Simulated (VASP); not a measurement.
Input of a VASP 6.6.1 run:

The input INCAR:

```
  PREC = Accurate
  ENCUT = 600
  EDIFF = 1E-6
  ISMEAR = 0
  SIGMA = 0.1
  LREAL = F
  LASPH = T
  NELM = 120
  ALGO = Normal
  ISIF = 2
  LWAVE = F
  LCHARG = F
  GGA = PE
  NBANDS = 36
  GGA_COMPAT = F
```

The input KPOINTS:

```
regular mesh
0
Gamma
  8 8 14
```

File POSCAR:

```
MnF2
1.0
    4.8789824191      0.0000000000      0.0000000000
    0.0000000000      4.8789824191      0.0000000000
    0.0000000000      0.0000000000      2.7058293687
Mn F
2 4
Direct
    0.0000000000      0.0000000000      0.0000000000
    0.5000000000      0.5000000000      0.5000000000
    0.2877468823      0.2877468823      0.0000000000
    0.2122531177      0.7877468823      0.5000000000
    0.7122531177      0.7122531177      0.0000000000
    0.7877468823      0.2122531177      0.5000000000
```

Potentials or basis: VASP PAW PBE potentials, release 64 (Mn_pv, F).

The run is started by

```console
$ cat potpaw_PBE.64/Mn_pv/POTCAR potpaw_PBE.64/F/POTCAR > POTCAR
$ mpirun -np 1 vasp_std > vasp.out
```

Question: Predict the largest force.

Answer: 0.025 eV/Å.

Question: What does it give for the pressure?

Answer: 0.4 GPa.

Question: Estimate the band gap on the k mesh.

Answer: Zero (band 27 reaches 5.71 eV, above the bottom of band 28 at 4.98 eV).

Stress tensor (GPa, compression positive):
```
0.27 0.00 0.00
0.00 0.27 0.00
0.00 0.00 0.54
```

Caveat: the run has no spin polarisation; semilocal functionals often make such compounds metallic where correlation or magnetic order opens a gap, which also shifts bond lengths. Spin polarisation is off, so any magnetic state and its effect on volume and gap are missing.

Cost: the PBE single point behind this (6 atoms in its input) took 5.9 min of wall time on one MPI rank of Intel Xeon 8259CL. The host was shared, so the time is rough.
